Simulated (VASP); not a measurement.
Input of a VASP 6.6.1 run:

File POSCAR:

```
CdO
1.0
    0.0000000000      2.3478000000      2.3478000000
    2.3478000000      0.0000000000      2.3478000000
    2.3478000000      2.3478000000      0.0000000000
Cd O
1 1
Direct
    0.0000000000      0.0000000000      0.0000000000
    0.5000000000      0.5000000000      0.5000000000
```

File INCAR.step1:

```
SYSTEM = CdO
ALGO = Normal
EDIFF = 1E-5
ENCUT = 660
GGA = PE
GGA_COMPAT = .False.
ISMEAR = 0
LASPH = .True.
LCHARG = .False.
LREAL = .False.
LWAVE = .True.
NBANDS = 16
NELM = 120
PREC = Accurate
SIGMA = 0.01
```

INCAR.step2

```
SYSTEM = CdO
ALGO = Normal
EDIFF = 1E-6
ENCUT = 660
GGA_COMPAT = .False.
ISIF = 2
ISMEAR = 0
ISTART = 1
LASPH = .True.
LCHARG = .False.
LMIXTAU = .True.
LREAL = .False.
LWAVE = .False.
METAGGA = R2SCAN
NBANDS = 16
NELM = 120
PREC = Accurate
SIGMA = 0.01
```

KPOINTS

```
k-points
0
Gamma
  7 7 7
  0 0 0
```

Potentials or basis: VASP PAW PBE potentials, release 64 (Cd, O).

Command:

```console
$ cat potpaw_PBE.64/Cd/POTCAR potpaw_PBE.64/O/POTCAR > POTCAR
$ cp INCAR.step1 INCAR
$ mpirun -np 1 vasp_std > vasp.out
$ cp INCAR.step2 INCAR
$ mpirun -np 1 vasp_std > vasp.out
```

Task: What does it give for the pressure?

Result: 2.6 GPa.

Task: Predict the band gap on the k mesh.

Result: 0.14 eV (least direct gap 1.44 eV).

Caveat: semilocal functionals underestimate gaps, and a narrow one can read as zero; the PAW data sets were made with another functional, which shifts forces and pressure a little; an odd mesh through Γ misses points on the zone boundary, where band edges can lie.

Run time: the r2SCAN single point behind this (2 atoms in its input) took 92 s (wall time) on one MPI rank of Intel Xeon 8259CL. The host was shared with other jobs, which can slow a run.
